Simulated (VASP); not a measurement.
# TaC (Fm-3m) in VASP: further runs

The runs below take TaC through elastic constants, with PBEsol.

Program: VASP 6.6.1. These are calculated values, not measurements. Logs are shortened: lines on timing, memory, paths and dates and some standing lists are left out, and cuts for length are marked.

## Step 1: The cell of the first run

It takes space group Fm-3m (No. 225, cubic). The conventional cell has a = 4.411 Å, b = 4.411 Å, c = 4.411 Å, α = 90.00°, β = 90.00°, γ = 90.00°. Within 2.9 Å of Ta (site symmetry m-3m) lie 6 C at 2.21 Å. C (site symmetry m-3m) has 6 Ta at 2.21 Å within 2.9 Å.

## Step 2: Elastic constants, PBEsol

The input, INCAR:

```
SYSTEM = TaC
ALGO = Normal
EDIFF = 1E-8
ENCUT = 600
GGA = PS
GGA_COMPAT = .False.
IBRION = 6
ISIF = 3
ISMEAR = -1
LASPH = .True.
LCHARG = .False.
LREAL = .False.
LWAVE = .False.
NELM = 120
NFREE = 2
NSW = 1
POTIM = 0.015
PREC = Accurate
SIGMA = 0.08
```

The input, KPOINTS:

```
k-points
0
Gamma
  18 18 18
  0 0 0
```

The input, POSCAR:

```
TaC
1.0
    0.0000000000      2.2057460722      2.2057460722
    2.2057460722      0.0000000000      2.2057460722
    2.2057460722      2.2057460722      0.0000000000
Ta C
1 1
Direct
    0.0000000000      0.0000000000      0.0000000000
    0.5000000000      0.5000000000      0.5000000000
```

Potentials or basis: VASP PAW PBE potentials, release 64 (Ta_pv, C).

Command:

```sh
cat potpaw_PBE.64/Ta_pv/POTCAR potpaw_PBE.64/C/POTCAR > POTCAR
mpirun -np 1 vasp_std > vasp.out
```

OUTCAR:

```text
SYSTEM = TaC
   EDIFF = 1E-8
   ENCUT = 600
   GGA = PS
   IBRION = 6
   ISIF = 3
   ISMEAR = -1
   LASPH = .True.
   LREAL = .False.
   NELM = 120
   NFREE = 2
   NSW = 1
   POTIM = 0.015
   PREC = Accurate

 ion  position               nearest neighbor table
   1  0.000  0.000  0.000-   2 2.21   2 2.21   2 2.21   2 2.21   2 2.21   2 2.21
   2  0.500  0.500  0.500-   1 2.21   1 2.21   1 2.21   1 2.21   1 2.21   1 2.21

  LATTYP: Found a face centered cubic cell.
 ALAT       =     4.4114921444

  Lattice vectors:

 A1 = (   0.0000000000,   2.2057460722,   2.2057460722)
 A2 = (   2.2057460722,   0.0000000000,   2.2057460722)
 A3 = (   2.2057460722,   2.2057460722,   0.0000000000)

Analysis of symmetry for initial positions (statically):
=====================================================================
 Subroutine PRICEL returns:
 Original cell was already a primitive cell.

 Routine SETGRP: Setting up the symmetry group for a
 face centered cubic supercell.

 Subroutine GETGRP returns: Found 48 space group operations
 (whereof 48 operations were pure point group operations)
 out of a pool of 48 trial point group operations.

The static configuration has the point symmetry O_h .

Analysis of symmetry for dynamics (positions and initial velocities):
=====================================================================
 Subroutine PRICEL returns:
 Original cell was already a primitive cell.

 Routine SETGRP: Setting up the symmetry group for a
 face centered cubic supercell.

 Subroutine GETGRP returns: Found 48 space group operations
 (whereof 48 operations were pure point group operations)
 out of a pool of 48 trial point group operations.

The dynamic configuration has the point symmetry O_h .

 Subroutine INISYM returns: Found 48 space group operations
 (whereof 48 operations are pure point group operations),
 and found     1 'primitive' translations

----------------------------------------------------------------------------------------

                                     Primitive cell

  volume of cell :      21.4633

  direct lattice vectors                    reciprocal lattice vectors
     0.000000000  2.205746072  2.205746072    -0.226680671  0.226680671  0.226680671
     2.205746072  0.000000000  2.205746072     0.226680671 -0.226680671  0.226680671
     2.205746072  2.205746072  0.000000000     0.226680671  0.226680671 -0.226680671

  length of vectors
     3.119396010  3.119396010  3.119396010     0.392622439  0.392622439  0.392622439

  position of ions in fractional coordinates (direct lattice)
     0.000000000  0.000000000  0.000000000
     0.500000000  0.500000000  0.500000000

  ion indices of the primitive-cell ions
   primitive index   ion index
                 1           1
                 2           2

----------------------------------------------------------------------------------------

 KPOINTS: k-points

Automatic generation of k-mesh.
 Grid dimensions read from file:
 generate k-points for:   18   18   18

 Generating k-lattice:

  Cartesian coordinates                     Fractional coordinates (reciprocal lattice)
    -0.012593371  0.012593371  0.012593371     0.055555556  0.000000000  0.000000000
     0.012593371 -0.012593371  0.012593371     0.000000000  0.055555556  0.000000000
[... 110 lines left out ...]

  FORCE on cell =-STRESS in cart. coord.  units (eV):
  Direction    XX          YY          ZZ          XY          YZ          ZX
  --------------------------------------------------------------------------------------
  -------------------------------------------------------------------------------------
  Total        1.0461041      1.0461041      1.0461041     -0.0000000      0.0000000      0.0000000
  in kB       78.0888392     78.0888392     78.0888392     -0.0000000      0.0000000      0.0000000
  external PRESSURE =      78.0888392 kB  Pullay stress =       0.0000000 kB
[... 89 lines left out ...]
  FREE ENERGIE OF THE ION-ELECTRON SYSTEM (eV)
  ---------------------------------------------------
  free  energy   TOTEN  =       -23.4875847287 eV

  energy  without entropy=      -23.4728695277  energy(sigma->0) =      -23.48022713

[... ionic steps 4 to 14 ...]

--------------------------------------- Ionic step       15  -------------------------------------------

 number of electron      15.0000000 magnetization

------------------------ aborting loop because EDIFF is reached ----------------------------------------
[... 67 lines left out ...]
--------------------------------------- Ionic step       17  -------------------------------------------

 number of electron      14.9999999 magnetization

 Free energy of the ion-electron system (eV)
  ---------------------------------------------------
  ext. energy  EPLUGINS =         0.00000000
  ---------------------------------------------------
  free energy    TOTEN  =       -23.51488254 eV

  energy without entropy =      -23.49938513  energy(sigma->0) =      -23.50713383

 E-fermi :   8.5302     XC(G=0): -13.4810

 val. band max:        8.5222287502   @ k =   0.2222   0.1111   0.4444
 cond. band min:       8.5425035032   @ k =   0.0556   0.0556   0.0000
 fundamental gap:      0.0202747530
 Fermi energy:         8.5301894265

 k-point     1 :       0.0000    0.0000    0.0000
  band No.  band energies     occupation
      1     -26.3630      2.00000
      2     -26.3627      2.00000
      3     -26.3627      2.00000
      4      -6.4531      2.00000
      5       7.1152      2.00000
      6       7.1152      2.00000
      7       7.1279      2.00000
      8       8.0668      1.99391
      9       8.1000      1.99080
     10       8.1000      1.99080
     11       9.2150      0.00038
[... 309 lines left out ...]
 k-point    24 :      -0.2222    0.0556    0.0000
  band No.  band energies     occupation
      1     -26.7583      2.00000
      2     -26.4312      2.00000
      3     -26.3922      2.00000
      4      -4.8195      2.00000
      5       3.2763      2.00000
      6       4.2475      2.00000
      7       4.5527      2.00000
      8       8.5188      1.07082
      9       9.1821      0.00058
     10       9.8978      0.00000
     11      13.5148      0.00000

 [... further k-points ...]

------------------------ aborting loop because EDIFF is reached ----------------------------------------

  FORCE on cell =-STRESS in cart. coord.  units (eV):
  Direction    XX          YY          ZZ          XY          YZ          ZX
  --------------------------------------------------------------------------------------
  -------------------------------------------------------------------------------------
  Total        1.0615334      1.0453493      1.0453493      0.0000000     -0.0000000     -0.0000000
  in kB       79.2405939     78.0324902     78.0324902      0.0000000     -0.0000000     -0.0000000
  external PRESSURE =      78.4351914 kB  Pullay stress =       0.0000000 kB
[... 17 lines left out ...]
  FREE ENERGIE OF THE ION-ELECTRON SYSTEM (eV)
  ---------------------------------------------------
  free  energy   TOTEN  =       -23.5148825394 eV

  energy  without entropy=      -23.4993851254  energy(sigma->0) =      -23.50713383

 INTERNAL STRAIN TENSORS FROM STRAINED CELLS
 ============================================

 INTERNAL STRAIN TENSOR FOR ION    1 for displacements in x,y,z  (eV/Angst):
          X           Y           Z          XY          YZ          ZX
  --------------------------------------------------------------------------------
  x     0.00000    -0.00000    -0.00000     0.00000     0.00000    -0.00000
  y     0.00000     0.00000    -0.00000    -0.00000     0.00000     0.00000
  z    -0.00000     0.00000     0.00000     0.00000     0.00000     0.00000

 INTERNAL STRAIN TENSORS FROM DISPLACED ATOMS
 ============================================

 INTERNAL STRAIN TENSOR FOR ION    1 for displacements in x,y,z  (eV/Angst):
          X           Y           Z          XY          YZ          ZX
  --------------------------------------------------------------------------------
  x     0.00000     0.00000     0.00000     0.00000     0.00000     0.00000
  y     0.00000     0.00000     0.00000     0.00000     0.00000     0.00000
  z     0.00000     0.00000     0.00000     0.00000     0.00000     0.00000

 INTERNAL STRAIN TENSOR FOR ION    2 for displacements in x,y,z  (eV/Angst):
          X           Y           Z          XY          YZ          ZX
  --------------------------------------------------------------------------------
  x     0.00000     0.00000     0.00000     0.00000     0.00000     0.00000
  y     0.00000     0.00000     0.00000     0.00000     0.00000     0.00000
  z     0.00000     0.00000     0.00000     0.00000     0.00000     0.00000

 Eigenvectors and eigenvalues of the dynamical matrix
 ----------------------------------------------------

   1 f  =   17.508360 THz   110.008268 2PiTHz  584.016014 cm-1    72.408725 meV
             X         Y         Z           dx          dy          dz
      0.000000  0.000000  0.000000     0.000000    0.249493    0.000000
      2.205746  2.205746  2.205746     0.000000   -0.968377    0.000000
[... 21 lines left out ...]
   6 f/i=    0.000009 THz     0.000059 2PiTHz    0.000311 cm-1     0.000039 meV
             X         Y         Z           dx          dy          dz
      0.000000  0.000000  0.000000     0.000000    0.000000    0.968377
      2.205746  2.205746  2.205746     0.000000    0.000000    0.249493

--------------------------------------------------------------------------------------------------------

 ELASTIC MODULI CONTR FROM IONIC RELAXATION (kBar)
 Direction    XX          YY          ZZ          XY          YZ          ZX
 --------------------------------------------------------------------------------
 XX           0.0000      0.0000      0.0000      0.0000      0.0000      0.0000
 YY           0.0000      0.0000      0.0000      0.0000      0.0000      0.0000
 ZZ           0.0000      0.0000      0.0000      0.0000      0.0000      0.0000
 XY           0.0000      0.0000      0.0000      0.0000      0.0000      0.0000
 YZ           0.0000      0.0000      0.0000      0.0000      0.0000      0.0000
 ZX           0.0000      0.0000      0.0000      0.0000      0.0000      0.0000
 --------------------------------------------------------------------------------

 TOTAL ELASTIC MODULI (kBar)
 Direction    XX          YY          ZZ          XY          YZ          ZX
 --------------------------------------------------------------------------------
 XX        8289.9732   1399.5208   1399.5208     -0.0000     -0.0000     -0.0000
 YY        1399.5208   8289.9732   1399.5208      0.0000     -0.0000      0.0000
 ZZ        1399.5208   1399.5208   8289.9732      0.0000      0.0000      0.0000
 XY          -0.0000      0.0000      0.0000   1786.1883      0.0000      0.0000
 YZ          -0.0000     -0.0000      0.0000      0.0000   1786.1883      0.0000
 ZX          -0.0000      0.0000      0.0000      0.0000      0.0000   1786.1883
 --------------------------------------------------------------------------------
```

Run time: 24 min. Hardware: 1 thread of Intel Xeon 6975P-C (Granite Rapids), shared host; peak memory 0.89 GiB.

What came out:

```yaml
Elastic_constants_C11_C12_C44: 837, 148, 179 GPa
Voigt_bulk_modulus: 377 GPa
Highest_phonon_frequency_at_Γ: 584 cm⁻¹
```

Phonon frequencies in cm⁻¹ (negative: imaginary):
```tsv
q point	frequencies
(0.000, 0.000, 0.000)	0 0 0 584 584 584
```

Elastic tensor in Voigt notation (GPa, in the Cartesian axes of the cell as first typed):
```
837 148 148   0   0   0
148 837 148   0   0   0
148 148 837   0   0   0
  0   0   0 179   0   0
  0   0   0   0 179   0
  0   0   0   0   0 179
```

Clamped-ion elastic tensor (GPa):
```
837 148 148   0   0   0
148 837 148   0   0   0
148 148 837   0   0   0
  0   0   0 179   0   0
  0   0   0   0 179   0
  0   0   0   0   0 179
```

Pressure term: the cell is under a pressure of 7.8 GPa, the mean of the first three numbers on the first "in kB" line of OUTCAR. With IBRION = 6, VASP's tables follow a convention in which the nine constants of the upper-left block (C11, C12, …, C33) lack the cell's pressure, while stability, moduli and sound speeds follow from the slopes of stress against strain, which include it. So 7.8 GPa was added to those nine, and the others, such as C44, are unchanged. That makes C11 837 GPa in place of 829, and the Voigt bulk modulus 377 GPa in place of 370. The table in the OUTCAR excerpt is as VASP printed it.

Caveat: the cell is under stress, which shifts elastic constants; the PAW data sets were made with another functional, which shifts forces and pressure a little; spin-orbit coupling is left out, which moves the levels of the heavy elements.

## Step 3: Elastic constants, PBEsol

This run uses another cell than the first one, of 10.91 Å³/atom.

The input, INCAR:

```
  ALGO = Normal
  EDIFF = 1E-8
  ENCUT = 600
  GGA = PS
  GGA_COMPAT = F
  IBRION = 6
  ISIF = 3
  ISMEAR = -1
  LASPH = T
  LCHARG = F
  LREAL = F
  LWAVE = F
  NELM = 120
  NFREE = 2
  NSW = 1
  POTIM = 0.015
  PREC = Accurate
  SIGMA = 0.08
```

The input, KPOINTS:

```
k-points
0
Gamma
  18 18 18
```

The input, POSCAR:

```
TaC
1.0
    0.0000000000      2.2179422090      2.2179422090
    2.2179422090      0.0000000000      2.2179422090
    2.2179422090      2.2179422090      0.0000000000
Ta C
1 1
Direct
    0.0000000000      0.0000000000      0.0000000000
    0.5000000000      0.5000000000      0.5000000000
```

Potentials or basis: VASP PAW PBE potentials, release 64 (Ta_pv, C).

Command:

```sh
cat potpaw_PBE.64/Ta_pv/POTCAR potpaw_PBE.64/C/POTCAR > POTCAR
mpirun -np 1 vasp_std > vasp.out
```

OUTCAR:

```text
EDIFF = 1E-8
   ENCUT = 600
   GGA = PS
   IBRION = 6
   ISIF = 3
   ISMEAR = -1
   LASPH = T
   LREAL = F
   NELM = 120
   NFREE = 2
   NSW = 1
   POTIM = 0.015
   PREC = Accurate

 ion  position               nearest neighbor table
   1  0.000  0.000  0.000-   2 2.22   2 2.22   2 2.22   2 2.22   2 2.22   2 2.22
[... 787 lines left out ...]
      0.000000  0.000000  0.000000     0.000000    0.249488    0.000000
      2.217942  2.217942  2.217942     0.000000   -0.968378    0.000000
[... 21 lines left out ...]
   6 f/i=    0.000070 THz     0.000440 2PiTHz    0.002338 cm-1     0.000290 meV
             X         Y         Z           dx          dy          dz
      0.000000  0.000000  0.000000     0.000000    0.000000    0.968378
      2.217942  2.217942  2.217942     0.000000    0.000000    0.249488

--------------------------------------------------------------------------------------------------------

 ELASTIC MODULI CONTR FROM IONIC RELAXATION (kBar)
 Direction    XX          YY          ZZ          XY          YZ          ZX
 --------------------------------------------------------------------------------
 XX           0.0000      0.0000      0.0000      0.0000      0.0000      0.0000
 YY           0.0000      0.0000      0.0000      0.0000      0.0000      0.0000
 ZZ           0.0000      0.0000      0.0000      0.0000      0.0000      0.0000
 XY           0.0000      0.0000      0.0000      0.0000      0.0000      0.0000
 YZ           0.0000      0.0000      0.0000      0.0000      0.0000      0.0000
 ZX           0.0000      0.0000      0.0000      0.0000      0.0000      0.0000
 --------------------------------------------------------------------------------

 TOTAL ELASTIC MODULI (kBar)
 Direction    XX          YY          ZZ          XY          YZ          ZX
 --------------------------------------------------------------------------------
 XX        7787.0925   1366.1657   1366.1657      0.0000     -0.0000      0.0000
 YY        1366.1657   7787.0925   1366.1657      0.0000     -0.0000      0.0000
 ZZ        1366.1657   1366.1657   7787.0925     -0.0000     -0.0000      0.0000
 XY           0.0000      0.0000     -0.0000   1750.0529      0.0000      0.0000
 YZ          -0.0000     -0.0000     -0.0000      0.0000   1750.0529      0.0000
 ZX           0.0000      0.0000      0.0000      0.0000      0.0000   1750.0529
 --------------------------------------------------------------------------------
```

OSZICAR:

```text
N       E                     dE             d eps       ncg     rms          rms(c)
DAV:   1     0.834700170666E+02    0.83470E+02   -0.89791E+03  4298   0.149E+03
DAV:   2    -0.231726075189E+02   -0.10664E+03   -0.10240E+03  4941   0.338E+02
DAV:   3    -0.267233401726E+02   -0.35507E+01   -0.34785E+01  5466   0.540E+01
DAV:   4    -0.267771227067E+02   -0.53783E-01   -0.53085E-01  4997   0.602E+00
[... 188 lines left out ...]
DAV:   4    -0.235259395113E+02   -0.12377E-04   -0.21187E-04 12033   0.124E-01    0.189E-02
DAV:   5    -0.235259378407E+02    0.16706E-05   -0.47967E-06 12962   0.234E-02    0.918E-03
DAV:   6    -0.235259376375E+02    0.20325E-06   -0.84835E-07 12163   0.103E-02    0.160E-03
DAV:   7    -0.235259376193E+02    0.18111E-07   -0.10701E-07 12280   0.283E-03    0.525E-04
DAV:   8    -0.235259376158E+02    0.35600E-08   -0.89581E-09  7578   0.996E-04
  17 F= -.23525938E+02 E0= -.23518115E+02  d E =-.156450E-01
```

It took 23 min on 1 thread of Intel Xeon 6975P-C (Granite Rapids), shared host; peak memory 0.92 GiB.

Results:

* Elastic constants C11, C12, C44: 780, 138, 175 GPa
* Voigt bulk modulus: 352 GPa
* Highest phonon frequency at Γ: 566 cm⁻¹

Phonon frequencies in cm⁻¹ (negative: imaginary):
| q point | frequencies |
| --- | --- |
| (0.000, 0.000, 0.000) | 0 0 0 566 566 566 |

Elastic tensor in Voigt notation (GPa, in the Cartesian axes of the cell as first typed):
```
780 138 138   0   0   0
138 780 138   0   0   0
138 138 780   0   0   0
  0   0   0 175   0   0
  0   0   0   0 175   0
  0   0   0   0   0 175
```

Clamped-ion elastic tensor (GPa):
```
780 138 138   0   0   0
138 780 138   0   0   0
138 138 780   0   0   0
  0   0   0 175   0   0
  0   0   0   0 175   0
  0   0   0   0   0 175
```

Pressure term: here the cell is under a pressure of 1.8 GPa, so 1.8 GPa was added to the nine constants of the upper-left block (C11, C12, …, C33). That makes C11 780 GPa in place of 779, and the Voigt bulk modulus 352 GPa in place of 351. The table in the OUTCAR excerpt is as VASP printed it.

Caveat: the cell is under stress, which shifts elastic constants; the PAW data sets were made with another functional, which shifts forces and pressure a little; spin-orbit coupling is left out, which moves the levels of the heavy elements.
